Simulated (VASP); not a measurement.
Input of a VASP 6.6.1 run:

Contents of INCAR:

```
SYSTEM = Al27GeN26
ALGO = Normal
EDIFF = 1E-6
ENCUT = 520
GGA = PE
GGA_COMPAT = .FALSE.
ISIF = 2
ISMEAR = -1
LASPH = .TRUE.
LCHARG = .FALSE.
LREAL = Auto
LWAVE = .FALSE.
NBANDS = 146
NELECT = 226.0
NELM = 120
PREC = Accurate
SIGMA = 0.01
```

The input KPOINTS:

```
k-points
0
G
  3 3 3
  0 0 0
```

File POSCAR:

```
Al27GeN26
1.0
    0.0000000000      5.9070000000      5.9070000000
    5.9070000000      0.0000000000      5.9070000000
    5.9070000000      5.9070000000      0.0000000000
Al Ge N
27 1 26
Direct
    0.0006342173      0.0006342173      0.0006342173
   -0.0119957919     -0.0119957919      0.3453291253
    0.0006342173      0.0006342173      0.6647640147
   -0.0119957919      0.3453291253     -0.0119957919
   -0.0119957919      0.3453291253      0.3453291253
    0.0024167152      0.3309166182      0.6666666667
    0.0006342173      0.6647640147      0.0006342173
    0.0024167152      0.6666666667      0.3309166182
    0.0024167152      0.6666666667      0.6666666667
    0.3453291253     -0.0119957919     -0.0119957919
    0.3453291253     -0.0119957919      0.3453291253
    0.3309166182      0.0024167152      0.6666666667
    0.3453291253      0.3453291253     -0.0119957919
    0.3326991160      0.3326991160      0.3326991160
    0.3326991160      0.3326991160      0.6685693186
    0.3309166182      0.6666666667      0.0024167152
    0.3326991160      0.6685693186      0.3326991160
    0.3309166182      0.6666666667      0.6666666667
    0.6647640147      0.0006342173      0.0006342173
    0.6666666667      0.0024167152      0.3309166182
    0.6666666667      0.0024167152      0.6666666667
    0.6666666667      0.3309166182      0.0024167152
    0.6685693186      0.3326991160      0.3326991160
    0.6666666667      0.3309166182      0.6666666667
    0.6666666667      0.6666666667      0.0024167152
    0.6666666667      0.6666666667      0.3309166182
    0.6666666667      0.6666666667      0.6666666667
    0.1666666667      0.1666666667      0.1666666667
    0.1666666667      0.1666666667      0.5071043616
    0.1666666667      0.1666666667      0.8262289717
    0.1666666667      0.5071043616      0.1666666667
    0.1662518700      0.5001382656      0.5001382656
    0.1666666667      0.5071043616      0.8262289717
    0.1666666667      0.8262289717      0.1666666667
    0.1666666667      0.8262289717      0.5071043616
    0.1670814633      0.8331950678      0.8331950678
    0.5071043616      0.1666666667      0.1666666667
    0.5001382656      0.1662518700      0.5001382656
    0.5071043616      0.1666666667      0.8262289717
    0.5001382656      0.5001382656      0.1662518700
    0.5001382656      0.5001382656      0.5001382656
    0.5026670785      0.5026670785      0.8306662548
    0.5071043616      0.8262289717      0.1666666667
    0.5026670785      0.8306662548      0.5026670785
    0.5026670785      0.8306662548      0.8306662548
    0.8262289717      0.1666666667      0.1666666667
    0.8262289717      0.1666666667      0.5071043616
    0.8331950678      0.1670814633      0.8331950678
    0.8262289717      0.5071043616      0.1666666667
    0.8306662548      0.5026670785      0.5026670785
    0.8306662548      0.5026670785      0.8306662548
    0.8331950678      0.8331950678      0.1670814633
    0.8306662548      0.8306662548      0.5026670785
    0.8331950678      0.8331950678      0.8331950678
```

Potentials or basis: VASP PAW PBE potentials, release 64 (Al, Ge_d, N).

Command:

```sh
$ cat potpaw_PBE.64/Al/POTCAR potpaw_PBE.64/Ge_d/POTCAR potpaw_PBE.64/N/POTCAR > POTCAR
$ mpirun -np 1 vasp_std > vasp.out
```

Predict the largest force.

0.020 eV/Å.

Forces on the atoms (eV/Å):
```
Al  -0.004 -0.004 -0.004
Al   0.000  0.000  0.012
Al   0.004  0.004 -0.004
Al   0.000  0.012  0.000
Al  -0.012  0.000  0.000
Al  -0.013  0.013  0.000
Al   0.004 -0.004  0.004
Al  -0.013  0.000  0.013
Al   0.000  0.013  0.013
Al   0.012  0.000  0.000
Al   0.000 -0.012  0.000
Al   0.013 -0.013  0.000
Al   0.000  0.000 -0.012
Al   0.004  0.004  0.004
Al  -0.004 -0.004  0.004
Al   0.013  0.000 -0.013
Al  -0.004  0.004 -0.004
Al   0.000 -0.013 -0.013
Al  -0.004  0.004  0.004
Al   0.000 -0.013  0.013
Al   0.013  0.000  0.013
Al   0.000  0.013 -0.013
Al   0.004 -0.004 -0.004
Al  -0.013  0.000 -0.013
Al   0.013  0.013  0.000
Al  -0.013 -0.013  0.000
Al   0.000  0.000  0.000
Ge   0.000  0.000  0.000
N   -0.007 -0.007  0.000
N    0.007  0.007  0.000
N   -0.007  0.000 -0.007
N    0.011 -0.011 -0.011
N    0.000  0.007 -0.007
N    0.007  0.000  0.007
N    0.000 -0.007  0.007
N   -0.011  0.011  0.011
N    0.000 -0.007 -0.007
N   -0.011  0.011 -0.011
N    0.007  0.000 -0.007
N   -0.011 -0.011  0.011
N    0.011  0.011  0.011
N    0.000  0.000  0.013
N    0.007 -0.007  0.000
N    0.000  0.013  0.000
N   -0.013  0.000  0.000
N    0.000  0.007  0.007
N   -0.007  0.000  0.007
N    0.011 -0.011  0.011
N   -0.007  0.007  0.000
N    0.013  0.000  0.000
N    0.000 -0.013  0.000
N    0.011  0.011 -0.011
N    0.000  0.000 -0.013
N   -0.011 -0.011 -0.011
```

Caveat: the cell carries a net charge on a neutralising background, which shifts energy and pressure.

The PBE single point behind this (54 atoms in its input) took 20 min of wall time on one MPI rank of virtual AMD Turin. The host was shared with other jobs, which can slow a run.
